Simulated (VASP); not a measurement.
# CoSi2 (Cm) in VASP: a series of runs, part 2 of 2

VASP 6.6.1.

## Step 4: Single point, PBE (atoms displaced along a vibrational mode)

File INCAR:

```
  ALGO = Normal
  EDIFF = 1E-7
  ENCUT = 520
  GGA = PE
  ISIF = 2
  ISMEAR = 0
  LASPH = True
  LCHARG = False
  LREAL = False
  LWAVE = False
  NBANDS = 16
  NELM = 60
  PREC = Accurate
  SIGMA = 0.15
```

File KPOINTS:

```
k-points
0
Gamma
  12 12 12
```

File POSCAR:

```
CoSi2
1.0
    0.0000000000      2.6801763726      2.6801763726
    2.6801763726      0.0000000000      2.6801763726
    2.6801763726      2.6801763726      0.0000000000
Co Si
1 2
Direct
   -0.0156115344      0.0156115344     -0.0156115344
    0.2740282694      0.2259717306      0.2587307687
    0.7587307687      0.7412692313      0.7740282694
```

Potentials or basis: VASP PAW PBE potentials, release 64 (Co, Si).

Started as:

```sh
> cat potpaw_PBE.64/Co/POTCAR potpaw_PBE.64/Si/POTCAR > POTCAR
> mpirun -np 1 vasp_std > vasp.out
```

OUTCAR:

```text
EDIFF = 1E-7
   ENCUT = 520
   GGA = PE
   ISIF = 2
   ISMEAR = 0
   LASPH = True
   LREAL = False
   NELM = 60
   PREC = Accurate

 ion  position               nearest neighbor table
   1  0.984  0.016  0.984-   3 2.20   2 2.20   3 2.25   2 2.25   2 2.40   3 2.40   2 2.45   3 2.45

   2  0.274  0.226  0.259-   1 2.20   1 2.25   1 2.40   1 2.45   3 2.60   3 2.68   3 2.68   3 2.68
                             3 2.68   3 2.76
   3  0.759  0.741  0.774-   1 2.20   1 2.25   1 2.40   1 2.45   2 2.60   2 2.68   2 2.68   2 2.68
                             2 2.68   2 2.76

  LATTYP: Found a face centered cubic cell.
 ALAT       =     5.3603527452

  Lattice vectors:

 A1 = (   0.0000000000,   2.6801763726,   2.6801763726)
 A2 = (   2.6801763726,   0.0000000000,   2.6801763726)
 A3 = (   2.6801763726,   2.6801763726,   0.0000000000)

Analysis of symmetry for initial positions (statically):
=====================================================================
 Subroutine PRICEL returns:
[... 166 lines left out ...]
  ---------------------------------------------------
  ext. energy  EPLUGINS =         0.00000000
  ---------------------------------------------------
  free energy    TOTEN  =       -19.11080949 eV

  energy without entropy =      -19.09948304  energy(sigma->0) =      -19.10514626

 E-fermi :  10.0681     XC(G=0): -11.7295

 val. band max:       10.0586213127   @ k =   0.0833   0.3333  -0.1667
 cond. band min:      10.0711753147   @ k =   0.2500   0.0833   0.4167
 fundamental gap:      0.0125540020
 Fermi energy:        10.0681048521

 k-point     1 :       0.0000    0.0000    0.0000
  band No.  band energies     occupation
      1      -3.0476      2.00000
      2       5.9124      2.00000
      3       5.9862      2.00000
      4       6.0339      2.00000
      5       8.1049      2.00000
      6       8.1318      2.00000
[... 433 lines left out ...]
      3       6.0823      2.00000
      4       6.2129      2.00000
      5       7.7167      2.00000
      6       8.1761      2.00000
[... 8 lines left out ...]
     15      17.3521      0.00000
     16      17.7605      0.00000

 [... further k-points ...]
[... 5 lines left out ...]
  --------------------------------------------------------------------------------------
  -------------------------------------------------------------------------------------
  Total        0.7434608      0.3436776      0.6713636      0.0000000      0.7601710      0.0000000
  in kB       30.9348891     14.3001863     27.9349712      0.0000000     31.6301865      0.0000000
  external PRESSURE =      24.3900155 kB  Pullay stress =       0.0000000 kB

 VOLUME and BASIS-vectors are now :
 -----------------------------------------------------------------------------
  energy-cutoff  :      520.00
  volume of cell :       38.51
      direct lattice vectors                 reciprocal lattice vectors
     0.000000000  2.680176373  2.680176373    -0.186554887  0.186554887  0.186554887
     2.680176373  0.000000000  2.680176373     0.186554887 -0.186554887  0.186554887
     2.680176373  2.680176373  0.000000000     0.186554887  0.186554887 -0.186554887

 POSITION                                       TOTAL-FORCE (eV/Angst)
 -----------------------------------------------------------------------------------
      2.68018      5.27667      2.68018        -0.000000      2.001220      0.303681
      1.29909      1.42789      1.34009         0.470001     -1.000610     -0.151841
      4.06126      4.10806      4.02026        -0.470001     -1.000610     -0.151841
 -----------------------------------------------------------------------------------
    total drift:                               -0.000003      0.000138     -0.000010

  FREE ENERGIE OF THE ION-ELECTRON SYSTEM (eV)
  ---------------------------------------------------
  free  energy   TOTEN  =       -19.1108094850 eV

  energy  without entropy=      -19.0994830430  energy(sigma->0) =      -19.10514626
```

OSZICAR:

```text
N       E                     dE             d eps       ncg     rms          rms(c)
DAV:   1     0.608699124572E+02    0.60870E+02   -0.67821E+03 15240   0.102E+03
DAV:   2    -0.172900166872E+02   -0.78160E+02   -0.69766E+02 16984   0.202E+02
DAV:   3    -0.204501698974E+02   -0.31602E+01   -0.31024E+01 19816   0.451E+01
DAV:   4    -0.205057370035E+02   -0.55567E-01   -0.55529E-01 18360   0.574E+00
DAV:   5    -0.205074501138E+02   -0.17131E-02   -0.17130E-02 20208   0.104E+00    0.143E+01
DAV:   6    -0.239764072879E+02   -0.34690E+01   -0.23285E+01 15928   0.101E+02    0.173E+01
DAV:   7    -0.191452140090E+02    0.48312E+01   -0.10740E+01 19280   0.798E+01    0.327E+00
DAV:   8    -0.191427239789E+02    0.24900E-02   -0.72753E-01 18488   0.555E+00    0.190E+00
DAV:   9    -0.191108173548E+02    0.31907E-01   -0.88257E-02 18632   0.559E+00    0.488E-01
DAV:  10    -0.191108753093E+02   -0.57955E-04   -0.64413E-03 21456   0.119E+00    0.128E-01
DAV:  11    -0.191107833079E+02    0.92001E-04   -0.72989E-04 20008   0.490E-01    0.395E-02
DAV:  12    -0.191108090703E+02   -0.25762E-04   -0.68571E-05 17200   0.614E-02    0.132E-02
DAV:  13    -0.191108091769E+02   -0.10659E-06   -0.77156E-06 21496   0.452E-02    0.646E-03
DAV:  14    -0.191108094688E+02   -0.29191E-06   -0.11093E-06 17080   0.837E-03    0.187E-03
DAV:  15    -0.191108094850E+02   -0.16218E-07   -0.39091E-08 13968   0.258E-03
   1 F= -.19110809E+02 E0= -.19105146E+02  d E =-.113264E-01
```

stdout:

```text
POSCAR found type information on POSCAR CoSi
 POSCAR found :  2 types and       3 ions
 scaLAPACK will be used
 LDA part: xc-table for (Slater+PW92), standard interpolation
 POSCAR, INCAR and KPOINTS ok, starting setup
 FFT: planning ... GRIDC
 FFT: planning ... GRID_SOFT
 FFT: planning ... GRID
 WAVECAR not read
 entering main loop
```

It took 3.8 min on 1 thread of Intel Xeon Platinum 8259CL at 2.50GHz (Skylake/Cascade Lake), shared host; peak memory 0.39 GiB.

Results:

* Free energy: -19.1108 eV
* Pressure: 2.4 GPa
* Largest force: 2.024 eV/Å
* Band gap on the k mesh: zero (an odd number of electrons rules out a gap without spin polarisation)

Forces in eV/Å, atoms in the order of the input:
```
Co   0.000  2.001  0.304
Si   0.470 -1.001 -0.152
Si  -0.470 -1.001 -0.152
```

Stress tensor (GPa, compression positive):
```
3.09 0.00 0.00
0.00 1.43 3.16
0.00 3.16 2.79
```

Caveat: the cell differs from its parent crystal (atoms displaced along a vibrational mode); the run has no spin polarisation; forces of over 1 eV/Å act on the atoms, so gaps and moduli don't describe the material at rest. Spin polarisation is off, so any magnetic state and its effect on volume and gap are missing.

## Step 5: The runs side by side

| cell | gap on the mesh (eV) | pressure (GPa) | largest force (eV/Å) |
| --- | --- | --- | --- |
| as given, atomic positions A | none | 4.2 | 2.70 |
| as given, atomic positions B | none | 6.5 | 3.04 |
| as given, atomic positions C | none | 2.4 | 2.02 |

Alike in all rows: task single point; level PBE; potentials or basis VASP PAW PBE potentials, release 64 (Co, Si); no spin polarisation; k mesh 12 × 12 × 12; cutoff (eV) 520; smearing gaussian 0.15 eV.

Caveats: the run has no spin polarisation; forces of over 1 eV/Å act on the atoms, so gaps and moduli don't describe the material at rest; the cell stands under pressure (at least some runs).

Absolute energies hang on the potentials; compare differences alone.
